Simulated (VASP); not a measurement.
# Ge (I4_1/amd) in VASP: single point with HSE06

Aim: the single point of Ge with HSE06.

Program: VASP 6.6.1. These are calculated values, not measurements. Logs are shortened: lines on timing, memory, paths and dates and some standing lists are left out, and cuts for length are marked.

### Step 1. The cell of the first run

Symmetry: I4_1/amd, No. 141, tetragonal system. Conventional cell: a = 4.012 Å, b = 4.012 Å, c = 5.696 Å, α = 90.00°, β = 90.00°, γ = 90.00°. Within 3.2 Å of Ge (site symmetry -4m2) lie 4 Ge at 2.46 Å.

### Step 2. Single point, HSE06 (uniaxial x strain +0.4%)

POSCAR reads:

```
Ge
1.0
    0.0000000000      2.8368735121      2.8368735121
    2.8482210062      0.0000000000      2.8368735121
    2.8482210062      2.8368735121      0.0000000000
Ge
2
Direct
    0.0000000000      0.0000000000      0.0000000000
    0.2500000000      0.2500000000      0.2500000000
```

INCAR.step1 reads:

```
SYSTEM = Ge
ALGO = Normal ; EDIFF = 1E-5
ENCUT = 410 ; GGA = PE
GGA_COMPAT = .FALSE. ; ISIF = 2
ISMEAR = -1 ; KPAR = 4
LASPH = .TRUE. ; LCHARG = .FALSE.
LREAL = .FALSE. ; LWAVE = .TRUE.
NBANDS = 21 ; NELM = 120
PREC = Accurate ; SIGMA = 0.02
```

INCAR.step2 reads:

```
SYSTEM = Ge
ALGO = Normal ; EDIFF = 1E-6
ENCUT = 410 ; GGA = PE
GGA_COMPAT = .FALSE. ; HFSCREEN = 0.2079
ISIF = 2 ; ISMEAR = -1
ISTART = 1 ; KPAR = 4
LASPH = .TRUE. ; LCHARG = .FALSE.
LHFCALC = .TRUE. ; LREAL = .FALSE.
LWAVE = .FALSE. ; NBANDS = 21
NELM = 120 ; PREC = Accurate
PRECFOCK = Normal ; SIGMA = 0.02
```

KPOINTS reads:

```
k-points
0
G
  6 6 6
  0 0 0
```

Potentials or basis: VASP PAW PBE potentials, release 64 (Ge_d).

Command:

```console
cat potpaw_PBE.64/Ge_d/POTCAR > POTCAR
cp INCAR.step1 INCAR
mpirun -np 4 vasp_std > vasp.out
cp INCAR.step2 INCAR
mpirun -np 4 vasp_std > vasp.out
```

OUTCAR:

```text
SYSTEM = Ge
   EDIFF = 1E-6
   ENCUT = 410
   GGA = PE
   HFSCREEN = 0.2079
   ISIF = 2
   ISMEAR = -1
   ISTART = 1
   LASPH = .TRUE.
   LHFCALC = .TRUE.
   LREAL = .FALSE.
   NELM = 120
   PREC = Accurate
   PRECFOCK = Normal

 ion  position               nearest neighbor table
   1  0.000  0.000  0.000-   2 2.46   2 2.46   2 2.46   2 2.46
   2  0.250  0.250  0.250-   1 2.46   1 2.46   1 2.46   1 2.46

  LATTYP: Found a body centered tetragonal cell.
 ALAT       =     4.0119449955
 C/A-ratio  =     1.4198704166

  Lattice vectors:

 A1 = (   2.8482210062,   0.0000000000,   2.8368735121)
 A2 = (   2.8482210062,   0.0000000000,  -2.8368735121)
 A3 = (  -2.8482210062,   2.8368735121,   0.0000000000)

Analysis of symmetry for initial positions (statically):
=====================================================================
 Subroutine PRICEL returns:
 Original cell was already a primitive cell.

 Routine SETGRP: Setting up the symmetry group for a
 body centered tetragonal supercell.

 Subroutine GETGRP returns: Found 16 space group operations
 (whereof  8 operations were pure point group operations)
 out of a pool of 16 trial point group operations.

The static configuration has the point symmetry D_2d.
 The point group associated with its full space group is D_4h.

Analysis of symmetry for dynamics (positions and initial velocities):
=====================================================================
 Subroutine PRICEL returns:
 Original cell was already a primitive cell.

 Routine SETGRP: Setting up the symmetry group for a
 body centered tetragonal supercell.

 Subroutine GETGRP returns: Found 16 space group operations
 (whereof  8 operations were pure point group operations)
 out of a pool of 16 trial point group operations.

The dynamic configuration has the point symmetry D_2d.
 The point group associated with its full space group is D_4h.

 Subroutine INISYM returns: Found 16 space group operations
 (whereof  8 operations are pure point group operations),
 and found     1 'primitive' translations

----------------------------------------------------------------------------------------

                                     Primitive cell

  volume of cell :      45.8441

  direct lattice vectors                    reciprocal lattice vectors
     0.000000000  2.836873512  2.836873512    -0.175548175  0.176250368  0.176250368
     2.848221006  0.000000000  2.836873512     0.175548175 -0.176250368  0.176250368
     2.848221006  2.836873512  0.000000000     0.175548175  0.176250368 -0.176250368

  length of vectors
     4.011944996  4.019976893  4.019976893     0.304869720  0.304869720  0.304869720

  position of ions in fractional coordinates (direct lattice)
     0.000000000  0.000000000  0.000000000
     0.250000000  0.250000000  0.250000000

  ion indices of the primitive-cell ions
   primitive index   ion index
                 1           1
                 2           2

----------------------------------------------------------------------------------------

 KPOINTS: k-points

Automatic generation of k-mesh.
 Grid dimensions read from file:
 generate k-points for:    6    6    6

 Generating k-lattice:

  Cartesian coordinates                     Fractional coordinates (reciprocal lattice)
    -0.029258029  0.029375061  0.029375061     0.166666667 -0.000000000 -0.000000000
     0.029258029 -0.029375061  0.029375061     0.000000000  0.166666667  0.000000000
     0.029258029  0.029375061 -0.029375061     0.000000000  0.000000000  0.166666667

  Length of vectors
     0.050811620  0.050811620  0.050811620

  Shift w.r.t. Gamma in fractional coordinates (k-lattice)
     0.000000000  0.000000000  0.000000000

 Subroutine IBZKPT returns following result:
 ===========================================

 Found     30 irreducible k-points:

 Following reciprocal coordinates:
            Coordinates               Weight
  0.000000  0.000000  0.000000      1.000000
  0.166667  0.000000  0.000000      8.000000
  0.333333  0.000000  0.000000      8.000000
  0.500000  0.000000  0.000000      4.000000
  0.166667  0.166667  0.000000      4.000000
  0.333333  0.166667  0.000000     16.000000
[... 16 lines left out ...]
 -0.333333  0.500000  0.166667      4.000000
  0.333333 -0.333333  0.166667      8.000000
 [... further k-points ...]
   k-points           NKPTS =     30   k-points in BZ     NKDIM =    216   number of bands    NBANDS=     21
   number of dos      NEDOS =    301   number of ions     NIONS =      2
   total plane-waves  NPLWV =  21952
   dimension x,y,z NGX =    28 NGY =   28 NGZ =   28
   dimension x,y,z NGXF=    56 NGYF=   56 NGZF=   56
   ions per type =               2
   NGX,Y,Z   is equivalent  to a cutoff of  11.60, 11.58, 11.58 a.u.
   NGXF,Y,Z  is equivalent  to a cutoff of  23.21, 23.16, 23.16 a.u.
 SYSTEM =  Ge
   PREC   = accura    normal or accurate (medium, high low for compatibility)
   ISTART =      1    job   : 0-new  1-cont  2-samecut
   ICHARG =      0    charge: 1-file 2-atom 10-const
   ISPIN  =      1    spin polarized calculation?
   LNONCOLLINEAR =      F non collinear calculations
   LSORBIT =      F    spin-orbit coupling
   LASPH  =      T    aspherical Exc in radial PAW
   ENCUT  =  410.0 eV  30.13 Ry    5.49 a.u.   6.62  6.64  6.64*2*pi/ulx,y,z
   NELM   =    120;   NELMIN=  2; NELMDL=  0     # of ELM steps
   EDIFF  = 0.1E-05   stopping-criterion for ELM
   LREAL  =      F    real-space projection
   EDIFFG = 0.1E-04   stopping-criterion for IOM
   NSW    =      0    number of steps for IOM
   IBRION =     -1    ionic relax: 0-MD 1-quasi-New 2-CG
   NFREE  =      0    steps in history (QN), initial steepest desc. (CG)
   ISIF   =      2    stress and relaxation
   ISYM   =      3    0-nonsym 1-usesym 2-fastsym
   POTIM  = 0.5000    time-step for ionic-motion
   TEBEG  =    0.0;   TEEND  =   0.0 temperature during run
   PSTRESS=    0.0 pullay stress
   NELECT =      28.0000    total number of electrons
   NUPDOWN=      -1.0000    fix difference up-down
   EMIN   =  10.00;   EMAX   =-10.00  energy-range for DOS
   EFERMI =   0.00;   METHOD = LEGACY
   ISMEAR =    -1;   SIGMA  =   0.02  broadening in eV -4-tet -1-fermi 0-gaus
   EFERMI_NEDOS =   21; number of points for ismear=-14 and -15
   IALGO  =     38    algorithm
   IMIX   =      1    mixing-type and parameters
     AMIX     =   0.40;   BMIX     =  1.00
     AMIX_MAG =   1.60;   BMIX_MAG =  1.00
  volume/ion in A,a.u.               =      22.92       154.69
  Fermi-wavevector in a.u.,A,eV,Ry     =   1.388992  2.624814 26.249690  1.929298
  Thomas-Fermi vector in A             =   2.513065
   LORBIT       =      0    0 simple, 1 ext, 2 COOP (PROOUT), +10 PAW based schemes
   GGA     = PE    functional components
   LHFCALC =     T    Hartree Fock is set to
   PRECFOCK=normal    Normal, Fast or Accurate (Low or Medium for compatibility)
   ENCUT4O =  -1.0   cutoff for four orbital integrals eV
   NKREDX  =     1    reduce k-point grid by
   NKREDY  =     1    reduce k-point grid by
   NKREDZ  =     1    reduce k-point grid by
   AEXX    =    0.2500 exact exchange contribution
   HFSCREEN=    0.2079 screening length (either q_TF or 0.3 A-1)
   HFSCREENC=   0.2079 screening length for correlation (either q_TF or 0.3 A-1)
   ENCUTFOCK=  -1.0 apply spherical cutoff to Coloumb kernel
   IVDW    =     0    specifies the selected vdW correction
   LEPSILON=     F    determine dielectric tensor
   LRPA    =     F    only Hartree local field effects (RPA)
 non-spin polarized calculation
  energy-cutoff  :      410.00
  volume of cell :       45.84
 maximum number of plane-waves:       885
 NGX is ok and might be reduce to    28

 number of electron      27.9999974 magnetization

 Free energy of the ion-electron system (eV)
  ---------------------------------------------------
  ext. energy  EPLUGINS =         0.00000000
  ---------------------------------------------------
  free energy    TOTEN  =       -10.64842280 eV

  energy without entropy =      -10.64842280  energy(sigma->0) =      -10.64842280

 E-fermi :   4.9402     XC(G=0):  -8.1836

 val. band max:        4.5723926363   @ k =   0.0000   0.0000   0.0000
 cond. band min:       5.3135415810   @ k =   0.0000   0.0000   0.0000
 fundamental gap:      0.7411489448
 Fermi energy:         4.9402237615

 k-point     1 :       0.0000    0.0000    0.0000
  band No.  band energies     occupation
      1     -23.3781      2.00000
      2     -23.3781      2.00000
      3     -23.3771      2.00000
      4     -23.3417      2.00000
      5     -23.3415      2.00000
      6     -23.1419      2.00000
[... 13 lines left out ...]
     20      14.8433      0.00000
     21      14.9271      0.00000

 k-point     2 :       0.1667    0.0000    0.0000
  band No.  band energies     occupation
      1     -23.3897      2.00000
      2     -23.3890      2.00000
      3     -23.3736      2.00000
      4     -23.3249      2.00000
      5     -23.3248      2.00000
      6     -23.1555      2.00000
[... 13 lines left out ...]
     20      13.6780      0.00000
     21      13.7242      0.00000

 k-point     3 :       0.3333    0.0000    0.0000
  band No.  band energies     occupation
      1     -23.3998      2.00000
      2     -23.3989      2.00000
      3     -23.3654      2.00000
      4     -23.3061      2.00000
      5     -23.3061      2.00000
      6     -23.1683      2.00000
[... 13 lines left out ...]
     20      14.3806      0.00000
     21      14.3894      0.00000
[... 457 lines left out ...]
 k-point    23 :      -0.3333    0.5000    0.1667
  band No.  band energies     occupation
      1     -23.4216      2.00000
      2     -23.4216      2.00000
      3     -23.2987      2.00000
      4     -23.2987      2.00000
      5     -23.2341      2.00000
      6     -23.2341      2.00000
[... 13 lines left out ...]
     20      16.6487      0.00000
     21      18.5160      0.00000

 k-point    24 :       0.3333   -0.3333    0.1667
  band No.  band energies     occupation
      1     -23.4260      2.00000
      2     -23.4157      2.00000
      3     -23.3180      2.00000
      4     -23.2691      2.00000
      5     -23.2481      2.00000
      6     -23.2394      2.00000
[... 13 lines left out ...]
     20      17.4279      0.00000
     21      17.5955      0.00000

 [... further k-points ...]

------------------------ aborting loop because EDIFF is reached ----------------------------------------

  FORCE on cell =-STRESS in cart. coord.  units (eV):
  Direction    XX          YY          ZZ          XY          YZ          ZX
  --------------------------------------------------------------------------------------
  -------------------------------------------------------------------------------------
  Total       -0.1487947     -0.0509386     -0.0509386      0.0000000      0.0000000      0.0000000
  in kB       -5.2001309     -1.7802208     -1.7802208      0.0000000      0.0000000      0.0000000
  external PRESSURE =      -2.9201908 kB  Pullay stress =       0.0000000 kB

 VOLUME and BASIS-vectors are now :
 -----------------------------------------------------------------------------
  energy-cutoff  :      410.00
  volume of cell :       45.84
      direct lattice vectors                 reciprocal lattice vectors
     0.000000000  2.836873512  2.836873512    -0.175548175  0.176250368  0.176250368
     2.848221006  0.000000000  2.836873512     0.175548175 -0.176250368  0.176250368
     2.848221006  2.836873512  0.000000000     0.175548175  0.176250368 -0.176250368

 POSITION                                       TOTAL-FORCE (eV/Angst)
 -----------------------------------------------------------------------------------
      0.00000      0.00000      0.00000         0.000000      0.000000     -0.000000
      1.42411      1.41844      1.41844        -0.000000     -0.000000      0.000000
 -----------------------------------------------------------------------------------
    total drift:                               -0.000001     -0.000004      0.000002

  FREE ENERGIE OF THE ION-ELECTRON SYSTEM (eV)
  ---------------------------------------------------
  free  energy   TOTEN  =       -10.6484227966 eV

  energy  without entropy=      -10.6484227964  energy(sigma->0) =      -10.64842280
```

Run time: 37 min. Hardware: 4 MPI ranks of Intel Xeon Platinum 8259CL at 2.50GHz (Skylake/Cascade Lake), shared host; peak memory 0.26 GiB.

Results:

```
Free energy            : -10.6484 eV
Pressure               : -0.3 GPa
Band gap on the k mesh : 0.74 eV
```

Caveat: the cell differs from its parent crystal (uniaxial x strain +0.4%); the PAW data sets were made with another functional, which shifts forces and pressure a little. A k mesh can miss the band edges.
